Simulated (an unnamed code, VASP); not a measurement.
## RbCl in VASP and in the unnamed code

```
CELL_PARAMETERS angstrom
0.00000 3.18854 3.18854
3.18854 0.00000 3.18854
3.18854 3.18854 0.00000
ATOMIC_POSITIONS crystal
Rb 0.00157 0.00157 0.00157
Cl 0.50000 0.50000 0.50000
```

Change from the starting cell: atom 1 moved by [0.01, 0.01, 0.01] A.

Alike in both runs: task single point; functional LDA; k mesh 6 × 6 × 6; no spin polarisation.

|  | VASP | unnamed code |
| --- | --- | --- |
| version | VASP 6.6.1 | unnamed code |
| potentials or method | VASP PAW LDA potentials, release 64 (Rb_sv, Cl), cutoff 500 eV | all-electron LAPW, scalar-relativistic |
| occupations | gaussian, width 0.01 eV | fixed |

|  | VASP | unnamed code | unnamed code less VASP |
| --- | --- | --- | --- |
| gap on the k mesh at the Fermi level (eV) | 4.86 | 4.85 | -0.005 |
| pressure (GPa) | 0.0 | 0.0 | -0.04 |
| rms of the force components (eV/Å) | 0.016 | 0.016 | -0.0003 |

LDA's correlation is that of Perdew and Zunger in VASP and of Perdew and Wang (1992) in the unnamed code. Atom by atom the forces differ by 0.000 eV/Å (rms over components). The unnamed code ran all-electron here, and VASP with PAW potentials.

Cost of the runs:

|  | VASP | unnamed code |
| --- | --- | --- |
| wall time | not given | 11 s |
| run on | 1 core | 1 thread |
| processor | Intel Xeon Platinum 8375C (Ice Lake) | Arm Neoverse V2 |
| launch command | `mpirun -np 1 vasp_std > vasp.out` | `dft run input.yaml --threads 1 --pin off --max-ram 3072MiB --backend cpu --events-out ev --progress --plain --runs-dir out` |

Each run was timed once on a shared host, so it is rough. A run may also have computed things that aren't shown. The unnamed code was a development build.
